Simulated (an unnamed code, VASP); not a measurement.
## Two plane-wave programs on MoSeS

The input POSCAR:

```
MoSeS
1.0
    3.2501246790      0.0000000000      0.0000000000
   -1.6250623395      2.8146905375      0.0000000000
    0.0000000000      0.0000000000     30.7751202832
Mo S Se
1 1 1
Direct
    0.3333333333      0.6666666667      0.2942617359
    0.6666666667      0.3333333333      0.3436289154
    0.6666666667      0.3333333333      0.2394414193
```

INCAR.step1

```
ALGO = Normal ; DIPOL = 0.5 0.5 0.292
EDIFF = 1E-5 ; ENCUT = 400
GGA = PE ; GGA_COMPAT = False
IDIPOL = 3 ; ISIF = 2
ISMEAR = 0 ; LASPH = True
LCHARG = False ; LDIPOL = True
LREAL = False ; LWAVE = True
NBANDS = 20 ; NELM = 120
NELMDL = -8 ; PREC = Accurate
SIGMA = 0.01
```

The input INCAR.step2:

```
ALGO = Normal ; DIPOL = 0.5 0.5 0.292
EDIFF = 1E-6 ; ENCUT = 400
GGA = PE ; GGA_COMPAT = False
HFSCREEN = 0.2079 ; IDIPOL = 3
ISIF = 2 ; ISMEAR = 0
ISTART = 1 ; LASPH = True
LCHARG = False ; LDIPOL = True
LHFCALC = True ; LREAL = False
LWAVE = False ; NBANDS = 20
NELM = 120 ; PREC = Accurate
PRECFOCK = Normal ; SIGMA = 0.01
```

The input KPOINTS:

```
k-points
0
Gamma
  6 6 1
```

Input for the unnamed code:

```yaml
crystal:
  lattice:
    - [3.250124679, 0.0, 0.0]
    - [-1.6250623395, 2.8146905375, 0.0]
    - [0.0, 0.0, 30.7751202832]
  atoms:
    - { symbol: Mo, position: [0.3333333333, 0.6666666667, 0.2942617359] }
    - { symbol: S, position: [0.6666666667, 0.3333333333, 0.3436289154] }
    - { symbol: Se, position: [0.6666666667, 0.3333333333, 0.2394414193] }
  periodic: [true, true, false]
kpoints:
  mp_grid: { grid: [6, 6, 1] }
  band_path:
    path: [[0.0, 0.0, 0.0], [0.5, 0.0, 0.0], [0.3333333333, 0.3333333333, 0.0]]
    npoints: 1
hamiltonian:
  xc: hse06
scf:
  occupations: { method: fixed }
  n_extra_bands: 4
output:
  forces: true
  stress: true
  eigenvalues: true
  write_density: true
  write_potential: true
  elf: true
  volumetric_format: npy
```

Alike in both runs: task single point; functional HSE06; k mesh 6 × 6 × 1; no spin polarisation.

|  | VASP | unnamed code |
| --- | --- | --- |
| version | VASP 6.6.1 | unnamed code |
| potentials or method | VASP PAW PBE potentials, release 64 (Mo_sv, S, Se) | plane waves, PAW |
| plane-wave cutoff (eV) | 400 | 420 |
| occupations | gaussian, width 0.01 eV | fixed |
| valence electrons in the cell | 26 | 36 |

The unnamed code gave:

- gap on the k mesh at the Fermi level (eV): 2.00
- rms of the force components (eV/Å): 0.140

Problem. Which values does VASP return?

Solution. gap on the k mesh at the Fermi level (eV): 2.00; rms of the force components (eV/Å): 0.145.

Atom by atom the forces differ by 0.012 eV/Å (rms over components). VASP's potentials hold 26 valence electrons a cell and the unnamed code's 36, so a difference there can come from the potentials and not from the codes. The unnamed code's warnings: stress exchange threshold loose, stress scf threshold loose.

How long it took:

- unnamed code: 30 s of wall time on 1 NVIDIA H100 GPU, with 2 threads of an AMD EPYC 7R13 (Zen 3).

Each run was timed once on a host shared with other jobs, which can slow it. A run may also have computed things that aren't shown. The unnamed code was a development build.
